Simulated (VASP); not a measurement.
# GaN in VASP: notebook

Runs on GaN. Level: PBE+D3(BJ). Tasks: single point.

All numbers are computed with VASP 6.6.1; they aren't measurements. Logs are shortened: lines on timing, memory, paths and dates and some standing lists are left out, and cuts for length are marked.

### Step 1. The cell of the first run

The cell holds a slab with vacuum, 4 atoms: a = 3.207 Å, b = 3.207 Å, c = 17.500 Å, α = 90.00°, β = 90.00°, γ = 120.00°.

### Step 2. Single point, PBE+D3(BJ)

The input, INCAR:

```
SYSTEM = GaN
PREC = Accurate
ENCUT = 520
EDIFF = 1E-6
ISMEAR = 0
SIGMA = 0.05
LREAL = .False.
LASPH = .True.
NELM = 120
ALGO = Normal
ISIF = 2
LWAVE = .False.
LCHARG = .False.
LDIPOL = .True.
IDIPOL = 3
DIPOL = 0.5 0.5 0.409
GGA = PE
IVDW = 12
NBANDS = 26
GGA_COMPAT = .False.
NELMDL = -8
```

The input, KPOINTS:

```
Automatic mesh
0
Gamma
  9 9 1
  0 0 0
```

The input, POSCAR:

```
GaN
1.0
    3.2066588448      0.0000000000      0.0000000000
   -1.6033294224      2.7770480208      0.0000000000
    0.0000000000      0.0000000000     17.5000000000
Ga N
2 2
Direct
    0.3333333333      0.6666666667      0.2571428571
    0.3333333333      0.6666666667      0.5600000000
    0.6666666667      0.3333333333      0.2571428571
    0.0000000000      1.0000000000      0.5600000000
```

Potentials or basis: VASP PAW PBE potentials, release 64 (Ga_d, N).

Launch:

```console
$ cat potpaw_PBE.64/Ga_d/POTCAR potpaw_PBE.64/N/POTCAR > POTCAR
$ mpirun -np 1 vasp_std > vasp.out
```

OUTCAR:

```text
SYSTEM = GaN
   PREC = Accurate
   ENCUT = 520
   EDIFF = 1E-6
   ISMEAR = 0
   LREAL = .False.
   LASPH = .True.
   NELM = 120
   ISIF = 2
   GGA = PE
   IVDW = 12
   NELMDL = -8
 IVDW          = 12

 ion  position               nearest neighbor table
   1  0.333  0.667  0.257-   3 1.85   3 1.85   3 1.85
   2  0.333  0.667  0.560-   4 1.85   4 1.85   4 1.85
   3  0.667  0.333  0.257-   1 1.85   1 1.85   1 1.85
   4  0.000  0.000  0.560-   2 1.85   2 1.85   2 1.85

  LATTYP: Found a hexagonal cell.
 ALAT       =     3.2066588448
 C/A-ratio  =     5.4573937693

  Lattice vectors:

 A1 = (   3.2066588448,   0.0000000000,   0.0000000000)
 A2 = (  -1.6033294224,   2.7770480208,   0.0000000000)
 A3 = (   0.0000000000,   0.0000000000,  17.5000000000)

Analysis of symmetry for initial positions (statically):
=====================================================================
 Subroutine PRICEL returns:
 Original cell was already a primitive cell.

 Routine SETGRP: Setting up the symmetry group for a
 hexagonal supercell.

 Subroutine GETGRP returns: Found 12 space group operations
 (whereof  6 operations were pure point group operations)
 out of a pool of 24 trial point group operations.

The static configuration has the point symmetry C_3v.
 The point group associated with its full space group is D_3d.

Analysis of symmetry for dynamics (positions and initial velocities):
=====================================================================
 Subroutine PRICEL returns:
 Original cell was already a primitive cell.

 Routine SETGRP: Setting up the symmetry group for a
 hexagonal supercell.

 Subroutine GETGRP returns: Found 12 space group operations
 (whereof  6 operations were pure point group operations)
 out of a pool of 24 trial point group operations.

The dynamic configuration has the point symmetry C_3v.
 The point group associated with its full space group is D_3d.

 Subroutine INISYM returns: Found 12 space group operations
 (whereof  6 operations are pure point group operations),
 and found     1 'primitive' translations

----------------------------------------------------------------------------------------

                                     Primitive cell

  volume of cell :     155.8383

  direct lattice vectors                    reciprocal lattice vectors
     3.206658845  0.000000000  0.000000000     0.311851073  0.180047301  0.000000000
    -1.603329422  2.777048021  0.000000000     0.000000000  0.360094601  0.000000000
     0.000000000  0.000000000 17.500000000     0.000000000  0.000000000  0.057142857

  length of vectors
     3.206658845  3.206658845 17.500000000     0.360094601  0.360094601  0.057142857

  position of ions in fractional coordinates (direct lattice)
     0.333333333  0.666666667  0.257142857
     0.333333333  0.666666667  0.560000000
     0.666666667  0.333333333  0.257142857
     0.000000000  0.000000000  0.560000000

  ion indices of the primitive-cell ions
   primitive index   ion index
                 1           1
                 2           2
                 3           3
                 4           4

----------------------------------------------------------------------------------------

 KPOINTS: Automatic mesh

Automatic generation of k-mesh.
 Grid dimensions read from file:
 generate k-points for:    9    9    1

 Generating k-lattice:

  Cartesian coordinates                     Fractional coordinates (reciprocal lattice)
     0.034650119  0.020005256  0.000000000     0.111111111  0.000000000  0.000000000
     0.000000000  0.040010511  0.000000000     0.000000000  0.111111111  0.000000000
     0.000000000  0.000000000  0.057142857     0.000000000  0.000000000  1.000000000

  Length of vectors
     0.040010511  0.040010511  0.057142857

  Shift w.r.t. Gamma in fractional coordinates (k-lattice)
     0.000000000  0.000000000  0.000000000

 Subroutine IBZKPT returns following result:
 ===========================================

 Found     12 irreducible k-points:

 Following reciprocal coordinates:
            Coordinates               Weight
  0.000000  0.000000  0.000000      1.000000
  0.111111 -0.000000  0.000000      6.000000
  0.222222 -0.000000  0.000000      6.000000
  0.333333  0.000000  0.000000      6.000000
  0.444444 -0.000000  0.000000      6.000000
  0.111111  0.111111  0.000000      6.000000
  0.222222  0.111111  0.000000     12.000000
  0.333333  0.111111  0.000000     12.000000
  0.444444  0.111111  0.000000      6.000000
  0.222222  0.222222  0.000000      6.000000
  0.333333  0.222222  0.000000     12.000000
  0.333333  0.333333  0.000000      2.000000
   k-points           NKPTS =     12   k-points in BZ     NKDIM =     12   number of bands    NBANDS=     26
   number of dos      NEDOS =    301   number of ions     NIONS =      4
   total plane-waves  NPLWV =  80640
   dimension x,y,z NGX =    24 NGY =   24 NGZ =  140
   dimension x,y,z NGXF=    48 NGYF=   48 NGZF=  280
   ions per type =               2   2
   NGX,Y,Z   is equivalent  to a cutoff of  12.44, 12.44, 13.30 a.u.
   NGXF,Y,Z  is equivalent  to a cutoff of  24.89, 24.89, 26.60 a.u.
 SYSTEM =  GaN
   PREC   = accura    normal or accurate (medium, high low for compatibility)
   ISTART =      0    job   : 0-new  1-cont  2-samecut
   ICHARG =      2    charge: 1-file 2-atom 10-const
   ISPIN  =      1    spin polarized calculation?
   LNONCOLLINEAR =      F non collinear calculations
   LSORBIT =      F    spin-orbit coupling
   LASPH  =      T    aspherical Exc in radial PAW
   ENCUT  =  520.0 eV  38.22 Ry    6.18 a.u.   5.96  5.96 32.54*2*pi/ulx,y,z
   NELM   =    120;   NELMIN=  2; NELMDL= -8     # of ELM steps
   EDIFF  = 0.1E-05   stopping-criterion for ELM
   LREAL  =      F    real-space projection
   EDIFFG = 0.1E-04   stopping-criterion for IOM
   NSW    =      0    number of steps for IOM
   IBRION =     -1    ionic relax: 0-MD 1-quasi-New 2-CG
   NFREE  =      0    steps in history (QN), initial steepest desc. (CG)
   ISIF   =      2    stress and relaxation
   ISYM   =      2    0-nonsym 1-usesym 2-fastsym
   POTIM  = 0.5000    time-step for ionic-motion
   TEBEG  =    0.0;   TEEND  =   0.0 temperature during run
   PSTRESS=    0.0 pullay stress
   NELECT =      36.0000    total number of electrons
   NUPDOWN=      -1.0000    fix difference up-down
   EMIN   =  10.00;   EMAX   =-10.00  energy-range for DOS
   EFERMI =   0.00;   METHOD = LEGACY
   ISMEAR =     0;   SIGMA  =   0.05  broadening in eV -4-tet -1-fermi 0-gaus
   EFERMI_NEDOS =   21; number of points for ismear=-14 and -15
   IALGO  =     38    algorithm
   IMIX   =      4    mixing-type and parameters
     AMIX     =   0.40;   BMIX     =  1.00
     AMIX_MAG =   1.60;   BMIX_MAG =  1.00
  volume/ion in A,a.u.               =      38.96       262.91
  Fermi-wavevector in a.u.,A,eV,Ry     =   1.004502  1.898234 13.728617  1.009025
  Thomas-Fermi vector in A             =   2.137122
   LORBIT       =      0    0 simple, 1 ext, 2 COOP (PROOUT), +10 PAW based schemes
   GGA     = PE    functional components
   LHFCALC =     F    Hartree Fock is set to
   AEXX    =    0.0000 exact exchange contribution
   IVDW    =    12    specifies the selected vdW correction
   LEPSILON=     F    determine dielectric tensor
   LRPA    =     F    only Hartree local field effects (RPA)
 non-spin polarized calculation
 Gauss-broadening in eV      SIGMA  =   0.05
  energy-cutoff  :      520.00
  volume of cell :      155.84
 maximum number of plane-waves:      4254
 NGX is ok and might be reduce to    24
   NGX = 11   NGY = 11   NGZ = 65

 dipolmoment           0.000000      0.000000     -0.000012 electrons x Angstroem

 number of electron      35.9999991 magnetization

 dipolmoment           0.000000      0.000000      0.000000 electrons x Angstroem

 Free energy of the ion-electron system (eV)
  ---------------------------------------------------
  ext. energy  EPLUGINS =         0.00000000
  ---------------------------------------------------
  free energy    TOTEN  =       -22.91296596 eV

  energy without entropy =      -22.91296596  energy(sigma->0) =      -22.91296596

 E-fermi :  -2.0691     XC(G=0):  -4.6891

 val. band max:       -2.2927005432   @ k =   0.3333   0.3333   0.0000
 cond. band min:      -0.2944160735   @ k =   0.0000   0.0000   0.0000
 fundamental gap:      1.9982844696
 Fermi energy:        -2.0690857733

 k-point     1 :       0.0000    0.0000    0.0000
  band No.  band energies     occupation
      1     -17.5752      2.00000
      2     -17.5741      2.00000
      3     -15.6491      2.00000
      4     -15.6491      2.00000
      5     -15.6491      2.00000
      6     -15.6490      2.00000
[... 18 lines left out ...]
     25       5.3349      0.00000
     26       7.1751      0.00000

 k-point     2 :       0.1111   -0.0000    0.0000
  band No.  band energies     occupation
      1     -17.4830      2.00000
      2     -17.4819      2.00000
      3     -15.6550      2.00000
      4     -15.6549      2.00000
      5     -15.6146      2.00000
      6     -15.6146      2.00000
[... 18 lines left out ...]
     25       5.2796      0.00000
     26       7.3760      0.00000

 k-point     3 :       0.2222   -0.0000    0.0000
  band No.  band energies     occupation
      1     -17.2629      2.00000
      2     -17.2621      2.00000
      3     -15.6520      2.00000
      4     -15.6519      2.00000
      5     -15.5251      2.00000
      6     -15.5251      2.00000
[... 224 lines left out ...]
 k-point    11 :       0.3333    0.2222    0.0000
  band No.  band energies     occupation
      1     -16.8763      2.00000
      2     -16.8762      2.00000
      3     -15.6226      2.00000
      4     -15.6223      2.00000
      5     -15.5141      2.00000
      6     -15.5139      2.00000
[... 18 lines left out ...]
     25       6.7117      0.00000
     26       7.2785      0.00000

 k-point    12 :       0.3333    0.3333    0.0000
  band No.  band energies     occupation
      1     -16.8424      2.00000
      2     -16.8424      2.00000
      3     -15.6279      2.00000
      4     -15.6277      2.00000
      5     -15.5104      2.00000
      6     -15.5104      2.00000
[... 18 lines left out ...]
     25       7.0195      0.00000
     26       7.0195      0.00000

------------------------ aborting loop because EDIFF is reached ----------------------------------------

 vacuum level on the upper side and lower side of the slab       (xc-potential included)        -0.013        -0.007

 Edisp (eV)   -0.40528

 E8    (eV) :    -0.1657

  FORCE on cell =-STRESS in cart. coord.  units (eV):
  Direction    XX          YY          ZZ          XY          YZ          ZX
  --------------------------------------------------------------------------------------
  -------------------------------------------------------------------------------------
  Total      -0.17314    -0.17314    -0.23938    -0.00000     0.00000     0.00000
  in kB      -1.78008    -1.78008    -2.46102    -0.00000     0.00000     0.00000
  external pressure =       -2.01 kB  Pullay stress =        0.00 kB

 VOLUME and BASIS-vectors are now :
 -----------------------------------------------------------------------------
  energy-cutoff  :      520.00
  volume of cell :      155.84
      direct lattice vectors                 reciprocal lattice vectors
     3.206658845  0.000000000  0.000000000     0.311851073  0.180047301  0.000000000
    -1.603329422  2.777048021  0.000000000     0.000000000  0.360094601  0.000000000
     0.000000000  0.000000000 17.500000000     0.000000000  0.000000000  0.057142857

 POSITION                                       TOTAL-FORCE (eV/Angst)
 -----------------------------------------------------------------------------------
     -0.00000      1.85137      4.50000        -0.000000      0.000000      0.030928
     -0.00000      1.85137      9.80000         0.000000     -0.000000     -0.030928
      1.60333      0.92568      4.50000        -0.000000      0.000000      0.006651
      0.00000      0.00000      9.80000         0.000000      0.000000     -0.006651
 -----------------------------------------------------------------------------------
    total drift:                               -0.000000      0.000000      0.000143

  FREE ENERGIE OF THE ION-ELECTRON SYSTEM (eV)
  ---------------------------------------------------
  free  energy   TOTEN  =       -23.3182434618 eV

  energy  without entropy=      -23.3182434618  energy(sigma->0) =      -23.31824346

 vacuum level on the upper side and lower side of the slab         2.928         2.942
```

It took 78 s on 1 thread of Intel Xeon (Emerald Rapids), shared host; peak memory 0.27 GiB.

Results:

```
Free energy                : -23.3182 eV
Largest force              : 0.031 eV/Å
Band gap on the k mesh     : 2.00 eV (least direct gap 2.30 eV)
Dispersion energy per atom : -0.101 eV
```

Forces in eV/Å, atoms in the order of the input:
```
Ga   0.000  0.000  0.031
Ga   0.000  0.000 -0.031
N    0.000  0.000  0.007
N    0.000  0.000 -0.007
```

(Part 1 of 2 ends here.)
